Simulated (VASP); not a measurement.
# TiNi (Pm-3m) in VASP: a series of runs, part 2 of 2

VASP 6.6.1. The steps go on from the part before.

## 4. Single point, PBEsol, collinear spin, ferromagnetic start (volume scaled by 1.06)

The input, INCAR:

```
ALGO     = Fast           # electronic algorithm
EDIFF    = 1E-6           # SCF threshold, eV
ENCUT    = 520            # plane-wave cutoff, eV
GGA      = PS             # functional
ISIF     = 2              # what is computed and relaxed
ISMEAR   = -1             # smearing method
ISPIN    = 2              # spin polarisation
LASPH    = True           # aspherical terms in the spheres
LCHARG   = False          # write CHGCAR
LMAXMIX  = 4              # l up to which the mixer works
LORBIT   = 11             # projections on sites
LREAL    = False          # projectors in reciprocal space
LWAVE    = False          # write WAVECAR
MAGMOM   = 1 1            # initial moments
NBANDS   = 22             # bands
NELM     = 150            # most SCF steps
PREC     = Accurate       # precision mode
SIGMA    = 0.05           # smearing width, eV
```

The input, KPOINTS:

```
k-points
0
Gamma
  9 9 9
```

The input, POSCAR:

```
TiNi
1.0
    3.0466705404      0.0000000000      0.0000000000
    0.0000000000      3.0466705404      0.0000000000
    0.0000000000      0.0000000000      3.0466705404
Ni Ti
1 1
Direct
    0.0000000000      0.0000000000      0.0000000000
    0.5000000000      0.5000000000      0.5000000000
```

Potentials or basis: VASP PAW PBE potentials, release 64 (Ni, Ti_sv).

Started as:

```
cat potpaw_PBE.64/Ni/POTCAR potpaw_PBE.64/Ti_sv/POTCAR > POTCAR
mpirun -np 1 vasp_std > vasp.out
```

OUTCAR:

```text
EDIFF = 1E-6
   ENCUT = 520
   GGA = PS
   ISIF = 2
   ISMEAR = -1
   ISPIN = 2
   LASPH = True
   LORBIT = 11
   LREAL = False
   NELM = 150
   PREC = Accurate

 ion  position               nearest neighbor table
   1  0.000  0.000  0.000-   2 2.64   2 2.64   2 2.64   2 2.64   2 2.64   2 2.64   2 2.64   2 2.64

   2  0.500  0.500  0.500-   1 2.64   1 2.64   1 2.64   1 2.64   1 2.64   1 2.64   1 2.64   1 2.64

  LATTYP: Found a simple cubic cell.
 ALAT       =     3.0466705404

  Lattice vectors:

 A1 = (   3.0466705404,   0.0000000000,   0.0000000000)
 A2 = (   0.0000000000,   3.0466705404,   0.0000000000)
 A3 = (   0.0000000000,   0.0000000000,   3.0466705404)

Analysis of symmetry for initial positions (statically):
=====================================================================
 Subroutine PRICEL returns:
 Original cell was already a primitive cell.

 Routine SETGRP: Setting up the symmetry group for a
 simple cubic supercell.

 Subroutine GETGRP returns: Found 48 space group operations
[... 9 lines left out ...]

 Routine SETGRP: Setting up the symmetry group for a
[... 1379 lines left out ...]
     21      24.6931      0.00000
     22      27.6304      0.00000

 [... further k-points ...]

------------------------ aborting loop because EDIFF is reached ----------------------------------------

  FORCE on cell =-STRESS in cart. coord.  units (eV):
  Direction    XX          YY          ZZ          XY          YZ          ZX
  --------------------------------------------------------------------------------------
  -------------------------------------------------------------------------------------
  Total       -1.9970574     -1.9970574     -1.9970574      0.0000000      0.0000000      0.0000000
  in kB     -113.1422105   -113.1422105   -113.1422105      0.0000000      0.0000000      0.0000000
  external PRESSURE =    -113.1422105 kB  Pullay stress =       0.0000000 kB

 VOLUME and BASIS-vectors are now :
 -----------------------------------------------------------------------------
  energy-cutoff  :      520.00
  volume of cell :       28.28
      direct lattice vectors                 reciprocal lattice vectors
     3.046670540  0.000000000  0.000000000     0.328227154  0.000000000  0.000000000
     0.000000000  3.046670540  0.000000000     0.000000000  0.328227154  0.000000000
     0.000000000  0.000000000  3.046670540     0.000000000  0.000000000  0.328227154

 POSITION                                       TOTAL-FORCE (eV/Angst)
 -----------------------------------------------------------------------------------
      0.00000      0.00000      0.00000         0.000000      0.000000      0.000000
      1.52334      1.52334      1.52334         0.000000      0.000000      0.000000
 -----------------------------------------------------------------------------------
    total drift:                                0.000000      0.000000     -0.000000

  FREE ENERGIE OF THE ION-ELECTRON SYSTEM (eV)
  ---------------------------------------------------
  free  energy   TOTEN  =       -15.1283682668 eV

  energy  without entropy=      -15.0968015096  energy(sigma->0) =      -15.11258489

 total charge

# of ion       s       p       d       tot
------------------------------------------
    1        0.558   0.441   8.300   9.299
    2        2.229   6.147   1.813  10.189
--------------------------------------------------
tot          2.787   6.588  10.113  19.488

 magnetization (x)

# of ion       s       p       d       tot
------------------------------------------
    1        0.000   0.000   0.002   0.002
    2        0.000   0.000   0.002   0.002
--------------------------------------------------
tot          0.000   0.000   0.004   0.004
```

OSZICAR:

```text
N       E                     dE             d eps       ncg     rms          rms(c)
DAV:   1     0.178354735835E+03    0.17835E+03   -0.10434E+04  3222   0.128E+03
DAV:   2    -0.194224755474E+01   -0.18030E+03   -0.17246E+03  3128   0.315E+02
DAV:   3    -0.170675014115E+02   -0.15125E+02   -0.14721E+02  4626   0.882E+01
DAV:   4    -0.176410762283E+02   -0.57357E+00   -0.57212E+00  3470   0.147E+01
DAV:   5    -0.176563462207E+02   -0.15270E-01   -0.15268E-01  3704   0.227E+00    0.146E+01
RMM:   6    -0.160239353447E+02    0.16324E+01   -0.72149E+00  3668   0.266E+01    0.101E+01
RMM:   7    -0.169804037191E+02   -0.95647E+00   -0.20015E+00  3871   0.126E+01    0.212E+01
RMM:   8    -0.151659013286E+02    0.18145E+01   -0.79194E-01  3899   0.854E+00    0.237E+00
RMM:   9    -0.151234571301E+02    0.42444E-01   -0.54121E-02  4375   0.173E+00    0.107E+00
RMM:  10    -0.151294659462E+02   -0.60088E-02   -0.33325E-02  4332   0.119E+00    0.966E-01
RMM:  11    -0.151294932645E+02   -0.27318E-04   -0.95877E-03  4515   0.774E-01    0.469E-01
RMM:  12    -0.151287272928E+02    0.76597E-03   -0.24966E-03  4599   0.387E-01    0.246E-01
RMM:  13    -0.151285004117E+02    0.22688E-03   -0.77236E-04  4676   0.207E-01    0.127E-01
RMM:  14    -0.151283683129E+02    0.13210E-03   -0.18673E-04  4560   0.102E-01    0.379E-02
RMM:  15    -0.151283675000E+02    0.81291E-06   -0.50355E-05  4661   0.446E-02    0.213E-02
RMM:  16    -0.151283669530E+02    0.54708E-06   -0.11129E-05  4191   0.232E-02    0.586E-03
RMM:  17    -0.151283679665E+02   -0.10136E-05   -0.34929E-06  3392   0.110E-02    0.334E-03
RMM:  18    -0.151283682668E+02   -0.30025E-06   -0.87827E-07  2740   0.578E-03
   1 F= -.15128368E+02 E0= -.15112585E+02  d E =-.315668E-01  mag=     0.0039
```

Wall time 27 s (1 thread of Intel Xeon Platinum 8488C (Sapphire Rapids), shared host); peak memory 0.17 GiB.

Results:

| Quantity | Value |
| --- | --- |
| Free energy | -15.1284 eV |
| Pressure | -11.3 GPa |
| Band gap on the k mesh | zero (filled and empty bands overlap) |
| Net moment | 0.01 μB per cell |
| Valence electrons inside the program's atomic spheres | Ni 9.30; Ti 10.19 |

Caveat: the PAW data sets were made with another functional, which shifts forces and pressure a little.

## 5. Summary

```csv
cell,gap on the mesh (eV),pressure (GPa),moment (μB)
"a = 2.988 Å, 2 atoms",none,-3.5,0.00
"a = 2.968 Å, 2 atoms",none,0.1,0.00
"a = 3.047 Å, 2 atoms",none,-11.3,0.01
```

Alike in all rows: task single point; level PBEsol; potentials or basis VASP PAW PBE potentials, release 64 (Ni, Ti_sv); spin collinear, ferromagnetic start; k mesh 9 × 9 × 9; cutoff (eV) 520; smearing fermi-dirac 0.05 eV.

Caveats: the PAW data sets were made with another functional, which shifts forces and pressure a little.

Total energies depend on the potentials used, so only differences within one code and one set of settings carry meaning.
